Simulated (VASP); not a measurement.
Here is a VASP 6.6.1 calculation.

POSCAR

```
AlAs
1.0
    0.0000000000      2.8304000000      2.8304000000
    2.8304000000      0.0000000000      2.8304000000
    2.8304000000      2.8304000000      0.0000000000
As Al
1 1
Direct
    0.7500000000      0.7500000000      0.7500000000
    0.0000000000      0.0000000000      0.0000000000
```

INCAR.step1

```
SYSTEM = AlAs
ALGO = Normal
EDIFF = 1E-5
ENCUT = 560
GGA = PE
GGA_COMPAT = .False.
ISMEAR = 0
ISPIN = 2
LASPH = .True.
LCHARG = .False.
LREAL = .False.
LWAVE = .True.
MAGMOM = 0.5 0
NBANDS = 20
NELM = 200
PREC = Accurate
SIGMA = 0.1
```

INCAR.step2

```
SYSTEM = AlAs
ALGO = Normal
EDIFF = 1E-6
ENCUT = 560
GGA_COMPAT = .False.
ISIF = 2
ISMEAR = 0
ISPIN = 2
ISTART = 1
LASPH = .True.
LCHARG = .True.
LELF = .True.
LMIXTAU = .True.
LORBIT = 11
LREAL = .False.
LVHAR = .True.
LWAVE = .False.
MAGMOM = 0.5 0
METAGGA = R2SCAN
NBANDS = 20
NELM = 200
PREC = Accurate
SIGMA = 0.1
```

Contents of KPOINTS:

```
k-points
0
Gamma
  8 8 8
  0 0 0
```

Potentials or basis: VASP PAW PBE potentials, release 64 (As_d, Al).

Command:

```sh
$ cat potpaw_PBE.64/As_d/POTCAR potpaw_PBE.64/Al/POTCAR > POTCAR
$ cp INCAR.step1 INCAR
$ mpirun -np 1 vasp_std > vasp.out
$ cp INCAR.step2 INCAR
$ mpirun -np 1 vasp_std > vasp.out
```

(1) What does it give for the band gap on the k mesh?

(2) Estimate the pressure.

Answers

(1) 1.80 eV (least direct gap 2.69 eV).

(2) 0.6 GPa.

Caveat: the PAW data sets were made with another functional, which shifts forces and pressure a little.

Time and hardware: the r2SCAN single point behind this (2 atoms in its input) took 4.8 min (wall time) on one MPI rank of AMD EPYC 7R43 (Zen 3). The host was shared, so the time is rough.
